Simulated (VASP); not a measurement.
# TiB2 (Cm) in VASP: single point with PBE

Aim: the single point of TiB2 with PBE.

Everything below comes from runs of VASP 6.6.1. Logs are shortened: lines on timing, memory, paths and dates and some standing lists are left out, and cuts for length are marked.

**1. The cell of the first run**

Symmetry: Cm, No. 8, monoclinic system. Conventional cell: a = 3.032 Å, b = 5.252 Å, c = 12.474 Å, α = 90.00°, β = 91.39°, γ = 90.00°. Within 3.3 Å of Ti (site symmetry m) lie 6 B at 2.38 Å and 7 Ti at 3.03 to 3.22 Å. Within 3.3 Å of Ti (site symmetry m) lie 12 B at 2.38 Å and 7 Ti at 3.03 to 3.22 Å. Within 3.3 Å of Ti (site symmetry m) lie 12 B at 2.38 Å and 8 Ti at 3.03 to 3.22 Å. B (site symmetry 1) has 3 B at 1.75 Å and 3 Ti at 2.38 Å within 2.4 Å. Within 2.4 Å of B (site symmetry 1) lie 3 B at 1.75 Å and 6 Ti at 2.38 Å. Within 2.4 Å of B (site symmetry 1) lie 3 B at 1.75 Å and 6 Ti at 2.38 Å.

**2. Single point, PBE (the part above a cut slid along it)**

File INCAR:

```
PREC     = Accurate       # precision mode
ENCUT    = 520            # plane-wave cutoff, eV
EDIFF    = 1E-6           # SCF threshold, eV
ISMEAR   = 0              # smearing method
SIGMA    = 0.15           # smearing width, eV
LREAL    = F              # projectors in reciprocal space
LASPH    = T              # aspherical terms in the spheres
NELM     = 60             # most SCF steps
ALGO     = Normal         # electronic algorithm
ISIF     = 2              # what is computed and relaxed
LWAVE    = F              # write WAVECAR
LCHARG   = T              # write CHGCAR
GGA      = PE             # functional
LELF     = T              # ELF
LVHAR    = T            
NBANDS   = 37             # bands
```

File KPOINTS:

```
Automatic mesh
0
Gamma
  15 15 4
```

File POSCAR:

```
TiB2
1.0
   -1.5160209380     -2.6258252899      0.0000000000
    1.5160209380     -2.6258252899      0.0000000000
   -0.1516020938     -0.2625825290     12.4702647790
Ti B
3 6
Direct
   -0.0710830794      0.0000000000      0.7108307936
   -0.0193853544      0.0000000000      0.1938535441
   -0.0452342169      0.0000000000      0.4523421689
    0.6602057435      0.6666666667      0.0646092318
    0.6343568810      0.6666666667      0.3230978565
    0.6085080185      0.6666666667      0.5815864813
    0.3268724102      0.3333333333      0.0646092318
    0.3010235477      0.3333333333      0.3230978565
    0.2751746852      0.3333333333      0.5815864813
```

Potentials or basis: VASP PAW PBE potentials, release 64 (Ti_sv, B).

Run with:

```sh
$ cat potpaw_PBE.64/Ti_sv/POTCAR potpaw_PBE.64/B/POTCAR > POTCAR
$ mpirun -np 1 vasp_std > vasp.out
```

OUTCAR:

```text
PREC = Accurate
   ENCUT = 520
   EDIFF = 1E-6
   ISMEAR = 0
   LREAL = F
   LASPH = T
   NELM = 60
   ISIF = 2
   GGA = PE

 ion  position               nearest neighbor table
   1  0.929  0.000  0.711-   6 2.38   9 2.38   9 2.38   6 2.38   6 2.38   9 2.38
   2  0.981  0.000  0.194-   4 2.38   7 2.38   7 2.38   4 2.38   4 2.38   7 2.38   8 2.38   5 2.38
                             5 2.38   8 2.38   8 2.38   5 2.38
   3  0.955  0.000  0.452-   9 2.38   5 2.38   6 2.38   8 2.38   6 2.38   8 2.38   9 2.38   5 2.38
                             9 2.38   5 2.38   6 2.38   8 2.38
   4  0.660  0.667  0.065-   7 1.75   7 1.75   7 1.75   2 2.38   2 2.38   2 2.38
   5  0.634  0.667  0.323-   8 1.75   8 1.75   8 1.75   3 2.38   2 2.38   2 2.38   3 2.38   3 2.38
                             2 2.38
   6  0.609  0.667  0.582-   9 1.75   9 1.75   9 1.75   1 2.38   1 2.38   1 2.38   3 2.38   3 2.38
                             3 2.38
   7  0.327  0.333  0.065-   4 1.75   4 1.75   4 1.75   2 2.38   2 2.38   2 2.38
   8  0.301  0.333  0.323-   5 1.75   5 1.75   5 1.75   2 2.38   3 2.38   3 2.38   2 2.38   2 2.38
                             3 2.38
   9  0.275  0.333  0.582-   6 1.75   6 1.75   6 1.75   1 2.38   1 2.38   1 2.38   3 2.38   3 2.38
                             3 2.38

  LATTYP: Found a base centered monoclinic cell.
 ALAT       =     3.0320418760
 B/A-ratio  =     1.7320508076
 C/A-ratio  =     4.1140428874
 COS(beta)  =    -0.0243069902

  Lattice vectors:

 A1 = (   3.0320418760,   0.0000000000,   0.0000000000)
 A2 = (  -1.5160209380,   2.6258252899,   0.0000000000)
 A3 = (  -0.1516020938,  -0.2625825290,  12.4702647790)

Analysis of symmetry for initial positions (statically):
=====================================================================
 Subroutine PRICEL returns:
 Original cell was already a primitive cell.

 Routine SETGRP: Setting up the symmetry group for a
 base centered monoclinic supercell.

 Subroutine GETGRP returns: Found  2 space group operations
 (whereof  2 operations were pure point group operations)
 out of a pool of  4 trial point group operations.

The static configuration has the point symmetry C_1h.

Analysis of symmetry for dynamics (positions and initial velocities):
=====================================================================
 Subroutine PRICEL returns:
 Original cell was already a primitive cell.

 Routine SETGRP: Setting up the symmetry group for a
 base centered monoclinic supercell.

 Subroutine GETGRP returns: Found  2 space group operations
[... 124 lines left out ...]
   ISYM   =      2    0-nonsym 1-usesym 2-fastsym
   POTIM  = 0.5000    time-step for ionic-motion
   TEBEG  =    0.0;   TEEND  =   0.0 temperature during run
   PSTRESS=    0.0 pullay stress
   NELECT =      54.0000    total number of electrons
   NUPDOWN=      -1.0000    fix difference up-down
   EMIN   =  10.00;   EMAX   =-10.00  energy-range for DOS
   EFERMI =   0.00;   METHOD = LEGACY
   ISMEAR =     0;   SIGMA  =   0.15  broadening in eV -4-tet -1-fermi 0-gaus
   EFERMI_NEDOS =   21; number of points for ismear=-14 and -15
   IALGO  =     38    algorithm
   IMIX   =      4    mixing-type and parameters
     AMIX     =   0.40;   BMIX     =  1.00
     AMIX_MAG =   1.60;   BMIX_MAG =  1.00
  volume/ion in A,a.u.               =      11.03        74.44
  Fermi-wavevector in a.u.,A,eV,Ry     =   1.336330  2.525298 24.296998  1.785779
  Thomas-Fermi vector in A             =   2.464965
   LORBIT       =      0    0 simple, 1 ext, 2 COOP (PROOUT), +10 PAW based schemes
   GGA     = PE    functional components
   LHFCALC =     F    Hartree Fock is set to
   AEXX    =    0.0000 exact exchange contribution
   IVDW    =     0    specifies the selected vdW correction
   LEPSILON=     F    determine dielectric tensor
   LRPA    =     F    only Hartree local field effects (RPA)
 non-spin polarized calculation
 Gauss-broadening in eV      SIGMA  =   0.15
  energy-cutoff  :      520.00
  volume of cell :       99.28
 maximum number of plane-waves:      2698
   NGX = 11   NGY = 11   NGZ = 47

 number of electron      54.0000001 magnetization

 Free energy of the ion-electron system (eV)
  ---------------------------------------------------
  ext. energy  EPLUGINS =         0.00000000
  ---------------------------------------------------
  free energy    TOTEN  =       -69.25577881 eV

  energy without entropy =      -69.20476747  energy(sigma->0) =      -69.23027314

 E-fermi :   6.5145     XC(G=0): -11.0420

 val. band max:        6.5082495190   @ k =   0.3333  -0.3333   0.2500
 cond. band min:       6.5196150187   @ k =   0.3333  -0.3333   0.2500
 fundamental gap:      0.0113654998
 Fermi energy:         6.5145443249

 k-point     1 :       0.0000    0.0000    0.0000
  band No.  band energies     occupation
      1     -50.5987      2.00000
      2     -50.2536      2.00000
      3     -50.0791      2.00000
      4     -27.0938      2.00000
      5     -26.7032      2.00000
      6     -26.5674      2.00000
[... 949 lines left out ...]
     36       9.4246      0.00000
     37       9.5637      0.00000

 [... further k-points ...]

------------------------ aborting loop because EDIFF is reached ----------------------------------------

  FORCE on cell =-STRESS in cart. coord.  units (eV):
  Direction    XX          YY          ZZ          XY          YZ          ZX
  --------------------------------------------------------------------------------------
  -------------------------------------------------------------------------------------
  Total       -1.3950001     -1.3908181     -3.5771710      0.0036217      0.0342850      0.0197945
  in kB      -22.5116908    -22.4442047    -57.7262820      0.0584446      0.5532710      0.3194312
  external PRESSURE =     -34.2273925 kB  Pullay stress =       0.0000000 kB

 VOLUME and BASIS-vectors are now :
 -----------------------------------------------------------------------------
  energy-cutoff  :      520.00
  volume of cell :       99.28
      direct lattice vectors                 reciprocal lattice vectors
    -1.516020938 -2.625825290  0.000000000    -0.329810748 -0.190416324 -0.008019076
     1.516020938 -2.625825290  0.000000000     0.329810748 -0.190416324 -0.000000000
    -0.151602094 -0.262582529 12.470264779     0.000000000  0.000000000  0.080190759

 POSITION                                       TOTAL-FORCE (eV/Angst)
 -----------------------------------------------------------------------------------
     -1.51602     -2.62583      8.86425        -0.003285     -0.005689     -0.492197
     -1.51602     -2.62583      2.41741         0.001300      0.002252     -1.138842
     -1.51602     -2.62583      5.64083        -0.000015     -0.000027      0.134399
      0.00000     -3.50110      0.80569         0.003607      0.000851      0.342727
      0.00000     -3.50110      4.02912        -0.000177     -0.000092      0.026951
      0.00000     -3.50110      7.25254        -0.000189     -0.000320      0.378641
     -0.00000     -1.75055      0.80569        -0.001067      0.003549      0.342727
     -0.00000     -1.75055      4.02912         0.000009     -0.000200      0.026951
     -0.00000     -1.75055      7.25254        -0.000183     -0.000324      0.378641
 -----------------------------------------------------------------------------------
    total drift:                                0.000015      0.000025     -0.002139

  FREE ENERGIE OF THE ION-ELECTRON SYSTEM (eV)
  ---------------------------------------------------
  free  energy   TOTEN  =       -69.2557788132 eV

  energy  without entropy=      -69.2047674735  energy(sigma->0) =      -69.23027314
```

stdout:

```text
POSCAR found type information on POSCAR TiB
 POSCAR found :  2 types and       9 ions
 scaLAPACK will be used
 LDA part: xc-table for (Slater+PW92), standard interpolation
 POSCAR, INCAR and KPOINTS ok, starting setup
 FFT: planning ... GRIDC
 FFT: planning ... GRID_SOFT
 FFT: planning ... GRID
 WAVECAR not read
 entering main loop
```

It took 13 min on 1 thread of AMD EPYC 9R45 (Zen 5), shared host; peak memory 0.71 GiB.

Results:

| Item | Value |
| --- | --- |
| Free energy | -69.2558 eV |
| Pressure | -3.4 GPa |
| Largest force | 1.139 eV/Å |
| Band gap on the k mesh | zero (bands 27 and 28 overlap by 0.45 eV) |

Forces in eV/Å, atoms in the order of the input:
```
Ti  -0.003 -0.006 -0.492
Ti   0.001  0.002 -1.139
Ti   0.000  0.000  0.134
B    0.004  0.001  0.343
B    0.000  0.000  0.027
B    0.000  0.000  0.379
B   -0.001  0.004  0.343
B    0.000  0.000  0.027
B    0.000  0.000  0.379
```

Stress tensor (GPa, compression positive):
```
-2.25  0.01  0.03
 0.01 -2.24  0.06
 0.03  0.06 -5.77
```

Caveat: the cell differs from its parent crystal (the part above a cut slid along it); the cell stands under tension; forces of over 1 eV/Å act on the atoms, so gaps and moduli don't describe the material at rest.
